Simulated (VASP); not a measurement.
# Al15GaO23 (a cell with a defect) in VASP: notebook

The runs below take Al15GaO23 (a cell with a defect) through single point, with PBE.

Program: VASP 6.6.1. These are calculated values, not measurements. Logs are shortened: lines on timing, memory, paths and dates and some standing lists are left out, and cuts for length are marked.

**1. The cell of the first run**

The cell holds a defect, 39 atoms: a = 5.181 Å, b = 10.361 Å, c = 10.361 Å, α = 55.29°, β = 55.29°, γ = 55.29°.

**2. Single point, PBE**

INCAR

```
SYSTEM = Al15GaO23
ALGO = Normal ; EDIFF = 1E-6
ENCUT = 520 ; GGA = PE
GGA_COMPAT = .FALSE. ; ISIF = 2
ISMEAR = -1 ; LASPH = .TRUE.
LCHARG = .TRUE. ; LELF = .TRUE.
LREAL = Auto ; LVHAR = .TRUE.
LWAVE = .FALSE. ; NBANDS = 123
NELM = 120 ; PREC = Accurate
SIGMA = 0.01
```

KPOINTS

```
k-points
0
G
  1 1 1
  0 0 0
```

POSCAR

```
Al15GaO23
1.0
    2.4039417600      1.3879164200      4.3742070900
   -4.8078835200      2.7758328500      8.7484141900
    0.0000000000     -5.5516656900      8.7484141900
Al Ga O
15 1 23
Direct
    0.6905192576      0.3441641363      0.2931351098
    0.1416627695      0.0760738162      0.0781178670
    0.3667051382      0.1681390142      0.1759538373
    0.6241012163      0.3323325055      0.8271084874
    0.8495305352      0.4314831924      0.9194524461
    0.1637800569      0.0669947009      0.5765716634
    0.3030039006      0.1690653958      0.7101233375
    0.6540683304      0.8186309333      0.3255687416
    0.8531485155      0.9302258104      0.4255157511
    0.1442076058      0.5748308323      0.0757223931
    0.3462086557      0.6831339469      0.1747652656
    0.6485580398      0.8197059557      0.8229344717
    0.8475950483      0.9235163693      0.9286986012
    0.1595812605      0.5708459959      0.5653199769
    0.3471727446      0.6779407290      0.6744863808
    0.9093270251      0.3928908014      0.4451228226
    0.4461438831      0.0264328183      0.3789530249
    0.9555388492      0.1301861287      0.2678102527
    0.0837085881      0.3696494649      0.2068720841
    0.7509531249      0.2147072766      0.0320605912
    0.5578624869      0.4802718117      0.1140835585
    0.4414390902      0.0223432750      0.8834504872
    0.9299720989      0.1306844814      0.7763093211
    0.0348806165      0.3750569170      0.7310922375
    0.4891605143      0.2503041895      0.4998201722
    0.2451878734      0.2840308760      0.9618861815
    0.5344224937      0.4784110390      0.6285075555
    0.4483428932      0.5373566545      0.3649583441
    0.9567226187      0.6282944342      0.2686848317
    0.0499820237      0.8758219405      0.2266972211
    0.7500405818      0.7178120813      0.0310092510
    0.2474520271      0.7894368168      0.4655452120
    0.5601655579      0.9740201396      0.1220378015
    0.4342099309      0.5290777896      0.8781196264
    0.9423742338      0.6297483626      0.7715385083
    0.0425112546      0.8765259314      0.7248382318
    0.7534487361      0.7112855098      0.5311423131
    0.2452288369      0.7885787636      0.9649312955
    0.5478504857      0.9607867249      0.6296445486
```

Potentials or basis: VASP PAW PBE potentials, release 64 (Al, Ga_d, O).

Started as:

```console
$ cat potpaw_PBE.64/Al/POTCAR potpaw_PBE.64/Ga_d/POTCAR potpaw_PBE.64/O/POTCAR > POTCAR
$ mpirun -np 1 vasp_gam > vasp.out
```

OUTCAR:

```text
SYSTEM = Al15GaO23
   EDIFF = 1E-6
   ENCUT = 520
   GGA = PE
   ISIF = 2
   ISMEAR = -1
   LASPH = .TRUE.
   LREAL = Auto
   NELM = 120
   PREC = Accurate

 ion  position               nearest neighbor table
   1  0.691  0.344  0.293-  25 1.69  21 1.81  19 1.81  18 1.91  28 1.98  11 2.73   3 2.73  16 2.76
                             5 3.12  10 3.25
   2  0.142  0.076  0.078-  20 1.84  22 1.88  30 1.88  18 1.89  33 2.00  26 2.00   3 2.65   9 2.78
                            13 2.83   5 2.85   7 3.04   3 3.19  11 3.22
   3  0.367  0.168  0.176-  20 1.82  19 1.83  17 1.88  33 1.93  18 1.95  26 2.11   2 2.65   1 2.73
                             4 2.80   8 2.80   2 3.19   6 3.28  10 3.32
   4  0.624  0.332  0.827-  26 1.80  27 1.87  23 1.92  34 1.94  24 1.97  20 2.04   5 2.66   7 2.72
                            15 2.77   3 2.80  16 3.13   5 3.18  13 3.33
   5  0.850  0.431  0.919-  26 1.85  21 1.85  35 1.87  24 1.90  34 1.98  20 2.08   4 2.66  10 2.83
                            14 2.83   2 2.85   1 3.12  12 3.18   4 3.18   7 3.35
   6  0.164  0.067  0.577-  17 1.84  36 1.87  39 1.88  23 1.99  16 2.59   7 2.69   9 2.76  13 2.83
                            15 3.20   3 3.28
   7  0.303  0.169  0.710-  25 1.68  22 1.78  24 1.83  23 1.85  39 2.17   6 2.69   4 2.72  12 2.80
                             2 3.04  14 3.28   5 3.35
   8  0.654  0.819  0.326-  32 1.84  29 1.86  33 1.92  30 1.98  37 1.98  17 2.03   9 2.72  11 2.77
                            15 2.80   3 2.80  13 3.25   9 3.26
   9  0.853  0.930  0.426-  32 1.83  39 1.86  18 1.91  30 1.97  17 1.97  37 2.12   8 2.72   6 2.76
                             2 2.78  14 2.87  12 3.23   8 3.26
  10  0.144  0.575  0.076-  31 1.85  19 1.86  34 1.86  29 1.92  21 1.96  38 2.06  11 2.70  13 2.79
                             5 2.83  16 2.96   1 3.25  11 3.26  15 3.28   3 3.32
  11  0.346  0.683  0.175-  28 1.83  31 1.85  30 1.85  29 1.94  21 2.03  38 2.03  10 2.70   1 2.73
                             8 2.77  12 2.81  14 3.18   2 3.22  10 3.26
  12  0.649  0.820  0.823-  35 1.83  38 1.83  39 1.85  36 1.97  31 2.03  22 2.03  13 2.70  15 2.79
                             7 2.80  11 2.81   5 3.18   9 3.23  13 3.26
  13  0.848  0.924  0.929-  38 1.83  33 1.85  23 1.92  22 1.95  36 1.98  31 1.99  12 2.70  10 2.79
                             6 2.83   2 2.83   8 3.25  12 3.26   4 3.33
  14  0.160  0.571  0.565-  28 1.83  37 1.86  27 1.93  24 1.93  35 2.04  32 2.09  15 2.71   5 2.83
                             9 2.87  16 3.00  11 3.18   7 3.28  15 3.30
  15  0.347  0.678  0.674-  37 1.85  36 1.89  34 1.90  27 1.94  35 1.97  32 2.01  14 2.71   4 2.77
                            12 2.79   8 2.80   6 3.20  10 3.28  14 3.30
  16  0.909  0.393  0.445-  27 1.98  29 2.11  19 2.20  28 2.33   6 2.59   1 2.76  10 2.96  14 3.00
                             4 3.13
  17  0.446  0.026  0.379-   6 1.84   3 1.88   9 1.97   8 2.03
  18  0.956  0.130  0.268-   2 1.89   9 1.91   1 1.91   3 1.95
  19  0.084  0.370  0.207-   1 1.81   3 1.83  10 1.86  16 2.20
  20  0.751  0.215  0.032-   3 1.82   2 1.84   4 2.04   5 2.08
  21  0.558  0.480  0.114-   1 1.81   5 1.85  10 1.96  11 2.03
  22  0.441  0.022  0.883-   7 1.78   2 1.88  13 1.95  12 2.03
  23  0.930  0.131  0.776-   7 1.85   4 1.92  13 1.92   6 1.99
  24  0.035  0.375  0.731-   7 1.83   5 1.90  14 1.93   4 1.97
  25  0.489  0.250  0.500-   7 1.68   1 1.69
  26  0.245  0.284  0.962-   4 1.80   5 1.85   2 2.00   3 2.11
[... 223 lines left out ...]
  volume/ion in A,a.u.               =       8.98        60.61
  Fermi-wavevector in a.u.,A,eV,Ry     =   1.349049  2.549332 24.761677  1.819932
  Thomas-Fermi vector in A             =   2.476667
   LORBIT       =      0    0 simple, 1 ext, 2 COOP (PROOUT), +10 PAW based schemes
   GGA     = PE    functional components
   LHFCALC =     F    Hartree Fock is set to
   AEXX    =    0.0000 exact exchange contribution
   IVDW    =     0    specifies the selected vdW correction
   LEPSILON=     F    determine dielectric tensor
   LRPA    =     F    only Hartree local field effects (RPA)
 non-spin polarized calculation
  energy-cutoff  :      520.00
  volume of cell :      350.27
 maximum number of plane-waves:      4692
 NGX is ok and might be reduce to    40
   NGX = 19   NGY = 39   NGZ = 39

 number of electron     196.0000001 magnetization

 Free energy of the ion-electron system (eV)
  ---------------------------------------------------
  ext. energy  EPLUGINS =         0.00000000
  ---------------------------------------------------
  free energy    TOTEN  =      -281.78682854 eV

  energy without entropy =     -281.78682854  energy(sigma->0) =     -281.78682854

 E-fermi :   7.3151     XC(G=0): -11.4898

 val. band max:        7.0081046910   @ k =   0.0000   0.0000   0.0000
 cond. band min:      11.3404704799   @ k =   0.0000   0.0000   0.0000
 fundamental gap:      4.3323657889
 Fermi energy:         7.3151386961

 k-point     1 :       0.0000    0.0000    0.0000
  band No.  band energies     occupation
      1     -13.4542      2.00000
      2     -12.5402      2.00000
      3     -12.4672      2.00000
      4     -12.3634      2.00000
      5     -12.3022      2.00000
      6     -11.8608      2.00000
[... 102 lines left out ...]
    109      15.0429      0.00000
    110      15.3303      0.00000
 [bands above 110 left out]

------------------------ aborting loop because EDIFF is reached ----------------------------------------

  FORCE on cell =-STRESS in cart. coord.  units (eV):
  Direction    XX          YY          ZZ          XY          YZ          ZX
  --------------------------------------------------------------------------------------
  -------------------------------------------------------------------------------------
  Total       11.7427209     23.2904266      9.1474364     -0.8173075     -1.6987632     -1.1633522
  in kB       53.7132564    106.5344792     41.8419716     -3.7385072     -7.7704396     -5.3213760
  external PRESSURE =      67.3632357 kB  Pullay stress =       0.0000000 kB

 VOLUME and BASIS-vectors are now :
 -----------------------------------------------------------------------------
  energy-cutoff  :      520.00
  volume of cell :      350.27
      direct lattice vectors                 reciprocal lattice vectors
     2.403941760  1.387916420  4.374207090     0.207991728  0.120084080  0.076204287
    -4.807883520  2.775832850  8.748414190    -0.103995864  0.060042040  0.038102144
     0.000000000 -5.551665690  8.748414190    -0.000000000 -0.120084080  0.038102144

 POSITION                                       TOTAL-FORCE (eV/Angst)
 -----------------------------------------------------------------------------------
      0.00527      0.28634      8.59583        -0.000093      0.026143      0.018592
     -0.02520     -0.02590      1.96860         0.002773     -0.004679      0.000332
      0.07314     -0.00115      4.61431         0.000653     -0.000017      0.007193
     -0.09751     -2.80313     12.87322         0.015762     -0.000325     -0.010445
     -0.03230     -2.72769     15.53457        -0.001324     -0.002207      0.009292
      0.07161     -2.78765      6.34659        -0.022095      0.016049      0.004752
[... 31 lines left out ...]
     -3.20188     -2.82766     16.41311        -0.000605     -0.009704      0.005562
     -3.30235     -0.06822     16.31016        -0.002566     -0.006849      0.002305
 -----------------------------------------------------------------------------------
    total drift:                                0.008583      0.011031      0.008901

  FREE ENERGIE OF THE ION-ELECTRON SYSTEM (eV)
  ---------------------------------------------------
  free  energy   TOTEN  =      -281.7868285391 eV

  energy  without entropy=     -281.7868285391  energy(sigma->0) =     -281.78682854
```

stdout:

```text
POSCAR found type information on POSCAR AlGaO
 POSCAR found :  3 types and      39 ions
 scaLAPACK will be used
 LDA part: xc-table for (Slater+PW92), standard interpolation
 POSCAR, INCAR and KPOINTS ok, starting setup
 FFT: planning ... GRIDC
 FFT: planning ... GRID_SOFT
 FFT: planning ... GRID
 WAVECAR not read
 entering main loop
```

It took 3.6 min on 1 thread of Intel Xeon 8481C, shared host; peak memory 0.53 GiB.

Results:

| Item | Value |
| --- | --- |
| Free energy | -281.7868 eV |
| Pressure | 6.7 GPa |
| Largest force | 0.042 eV/Å |
| Band gap on the k mesh | 4.33 eV |

Forces on the atoms (eV/Å):
```
Al   0.000  0.026  0.019
Al   0.003 -0.005  0.000
Al   0.001  0.000  0.007
Al   0.016  0.000 -0.010
Al  -0.001 -0.002  0.009
Al  -0.022  0.016  0.005
Al  -0.009  0.010  0.004
Al  -0.018 -0.006  0.002
Al  -0.001 -0.004  0.011
Al   0.001 -0.008 -0.018
Al   0.000  0.022  0.007
Al  -0.004  0.009 -0.005
Al   0.001  0.013  0.011
Al  -0.013  0.011  0.013
Al  -0.004 -0.008  0.026
Ga   0.040 -0.013  0.003
O    0.004  0.003 -0.017
O   -0.004 -0.005 -0.008
O    0.010  0.025 -0.013
O    0.004  0.004 -0.004
O    0.002 -0.003  0.000
O   -0.004 -0.006 -0.002
O   -0.001 -0.012 -0.002
O    0.005  0.000 -0.002
O    0.016 -0.033 -0.011
O   -0.004 -0.002 -0.001
O   -0.020 -0.024  0.009
O   -0.003  0.000 -0.008
O   -0.009  0.009  0.005
O    0.003  0.003 -0.007
O    0.004 -0.006  0.000
O    0.009  0.005 -0.015
O    0.005  0.000 -0.008
O   -0.005  0.003  0.008
O    0.003 -0.002 -0.006
O    0.002  0.000 -0.009
O    0.000 -0.004 -0.001
O   -0.001 -0.010  0.006
O   -0.003 -0.007  0.002
```

Caveat: the k points lie up to 1.22 Å⁻¹ apart.

**3. Single point, PBE**

INCAR

```
SYSTEM = Al15GaO23
PREC = Accurate ; ENCUT = 520
EDIFF = 1E-6 ; ISMEAR = -1
SIGMA = 0.01 ; LREAL = Auto
LASPH = .True. ; NELM = 120
ALGO = Normal ; ISIF = 2
LWAVE = .False. ; LCHARG = .False.
GGA = PE ; NBANDS = 123
NELECT = 194.0 ; GGA_COMPAT = .False.
```

KPOINTS

```
Automatic mesh
0
Gamma
  1 1 1
  0 0 0
```

POSCAR

```
Al15GaO23
1.0
    2.4039417600      1.3879164200      4.3742070900
   -4.8078835200      2.7758328500      8.7484141900
    0.0000000000     -5.5516656900      8.7484141900
Al Ga O
15 1 23
Direct
    0.6421705613      0.3352838449      0.3030103887
    0.1414402095      0.0772547634      0.0748856536
    0.3496627282      0.1739180536      0.1798413733
    0.6228959994      0.3263156609      0.8310974392
    0.8476096693      0.4294204684      0.9215963658
    0.2113162604      0.0461063418      0.5819169094
    0.2928330892      0.1694724466      0.7005720220
    0.6459053482      0.8302720966      0.3220250915
    0.8757883017      0.9229138191      0.4218730038
    0.1480112803      0.5778132407      0.0680832404
    0.3481724901      0.6827116788      0.1737542132
    0.6543378088      0.8195385333      0.8252670898
    0.8422030577      0.9258425101      0.9298456366
    0.1448706233      0.5709741185      0.5748268599
    0.3526552334      0.6749803519      0.6747515943
    0.8720116251      0.4438005357      0.4212418908
    0.4419867375      0.0234321100      0.3817971937
    0.9385920585      0.1305541771      0.2798192765
    0.0443283110      0.3653101854      0.2379086812
    0.7445640715      0.2147354891      0.0340690911
    0.5450509820      0.4815148670      0.1156724752
    0.4371666377      0.0266909079      0.8777675738
    0.9220827055      0.1306936172      0.7652746269
    0.0510037125      0.3685670962      0.7275209045
    0.2717043043      0.2678840211      0.4760593524
    0.2330465540      0.2865584600      0.9706426635
    0.5462872312      0.4700778976      0.6266875408
    0.4405227580      0.5119552602      0.3836922041
    0.9485633424      0.6421181964      0.2618799777
    0.0546785606      0.8749101254      0.2268474662
    0.7480974809      0.7165365039      0.0332824938
    0.2623345829      0.7794502837      0.4639129212
    0.5487932914      0.9795830078      0.1217597090
    0.4403063218      0.5235793986      0.8773858409
    0.9457416497      0.6281188144      0.7716195963
    0.0605151344      0.8713880149      0.7247413334
    0.7499865508      0.7153670532      0.5346732770
    0.2481109436      0.7901736188      0.9604669482
    0.5802479085      0.9793223657      0.6211643876
```

Potentials or basis: VASP PAW PBE potentials, release 64 (Al, Ga_d, O).

Started as:

```console
$ cat potpaw_PBE.64/Al/POTCAR potpaw_PBE.64/Ga_d/POTCAR potpaw_PBE.64/O/POTCAR > POTCAR
$ mpirun -np 1 vasp_gam > vasp.out
```

OUTCAR:

```text
SYSTEM = Al15GaO23
   PREC = Accurate
   ENCUT = 520
   EDIFF = 1E-6
   ISMEAR = -1
   LREAL = Auto
   LASPH = .True.
   NELM = 120
   ISIF = 2
   GGA = PE
   NELECT = 194.0

 ion  position               nearest neighbor table
   1  0.642  0.335  0.303-  21 1.79  18 1.83  25 1.89  28 1.93  19 1.95  11 2.77   3 2.83  16 2.99
                            16 3.09   5 3.12   7 3.19   9 3.32
   2  0.141  0.077  0.075-  20 1.85  22 1.88  30 1.89  33 1.97  26 2.00  18 2.01   3 2.68   9 2.78
                            13 2.81   5 2.83   7 3.12  11 3.23   3 3.24
   3  0.350  0.174  0.180-  20 1.84  19 1.87  17 1.90  33 1.95  18 1.96  26 2.06   2 2.68   8 2.75
[... 414 lines left out ...]
  in kB      -60.8161367    -47.2017237    -89.4233020    -16.8349431      6.4081217      8.7274023
  external PRESSURE =     -65.8137208 kB  Pullay stress =       0.0000000 kB

 VOLUME and BASIS-vectors are now :
 -----------------------------------------------------------------------------
  energy-cutoff  :      520.00
  volume of cell :      350.27
      direct lattice vectors                 reciprocal lattice vectors
     2.403941760  1.387916420  4.374207090     0.207991728  0.120084080  0.076204287
    -4.807883520  2.775832850  8.748414190    -0.103995864  0.060042040  0.038102144
     0.000000000 -5.551665690  8.748414190    -0.000000000 -0.120084080  0.038102144

 POSITION                                       TOTAL-FORCE (eV/Angst)
 -----------------------------------------------------------------------------------
     -0.06827      0.13976      8.39305        -0.001278      0.000322     -0.006652
     -0.03142     -0.00499      1.94968         0.002485     -0.003110     -0.006408
      0.00439     -0.03035      4.62433         0.003183     -0.000120      0.005618
     -0.07148     -2.84365     12.85021         0.004440      0.002284     -0.013129
     -0.02700     -2.74798     15.52688        -0.003207      0.000053      0.013682
      0.28632     -2.80934      6.41855        -0.012167     -0.000096     -0.013189
[... 31 lines left out ...]
     -3.20262     -2.79444     16.40062        -0.002227      0.006835     -0.001020
     -3.31359      0.07527     16.53985         0.008806      0.006912      0.008946
 -----------------------------------------------------------------------------------
    total drift:                               -0.015783     -0.006050      0.004006

  FREE ENERGIE OF THE ION-ELECTRON SYSTEM (eV)
  ---------------------------------------------------
  free  energy   TOTEN  =      -299.2027735583 eV

  energy  without entropy=     -299.2027735583  energy(sigma->0) =     -299.20277356
```

It took 3.3 min on 1 thread of Intel Xeon 8481C, shared host; peak memory 0.53 GiB.

What came out:

```
Free energy   : -299.2028 eV
Largest force : 0.037 eV/Å
```

Forces in eV/Å, atoms in the order of the input:
```
Al  -0.001  0.000 -0.007
Al   0.002 -0.003 -0.006
Al   0.003  0.000  0.006
Al   0.004  0.002 -0.013
Al  -0.003  0.000  0.014
Al  -0.012  0.000 -0.013
Al   0.005  0.006  0.012
Al   0.004  0.003 -0.015
Al  -0.001 -0.002  0.009
Al  -0.004 -0.001 -0.002
Al  -0.002  0.006  0.006
Al   0.003 -0.003 -0.005
Al   0.000 -0.004  0.003
Al  -0.001  0.002 -0.005
Al   0.001 -0.002  0.009
Ga   0.007 -0.013  0.004
O   -0.007  0.008 -0.007
O   -0.004 -0.008  0.004
O    0.017  0.018 -0.025
O    0.001  0.001 -0.003
O    0.003 -0.003 -0.002
O    0.001 -0.004  0.004
O   -0.009 -0.010 -0.004
O   -0.007  0.007  0.003
O    0.032 -0.001  0.015
O    0.001 -0.001 -0.002
O   -0.014 -0.031  0.013
O   -0.016 -0.007 -0.016
O   -0.014  0.027  0.021
O    0.002  0.004  0.001
O    0.001 -0.001 -0.003
O    0.003 -0.001  0.002
O    0.005  0.001  0.001
O   -0.002  0.005 -0.001
O    0.001 -0.003 -0.001
O   -0.002 -0.003 -0.002
O   -0.004 -0.001 -0.001
O   -0.002  0.007 -0.001
O    0.009  0.007  0.009
```

Levels at points of the mesh, in eV from the Fermi level:
```
           k point  band 93  band 94  band 95  band 96  band 97  band 98  band 99  band 100  band 101  band 102
(0.00, 0.00, 0.00)    -0.65    -0.55    -0.47    -0.32    -0.30     2.85     5.76      6.42      7.16      7.85
```

Caveat: the k points lie up to 1.22 Å⁻¹ apart, too coarse for converged energies, forces and pressures; the cell carries a net charge on a neutralising background, which shifts energy and pressure; the cell is charged against a uniform background, so pressure and absolute levels hang on convention.
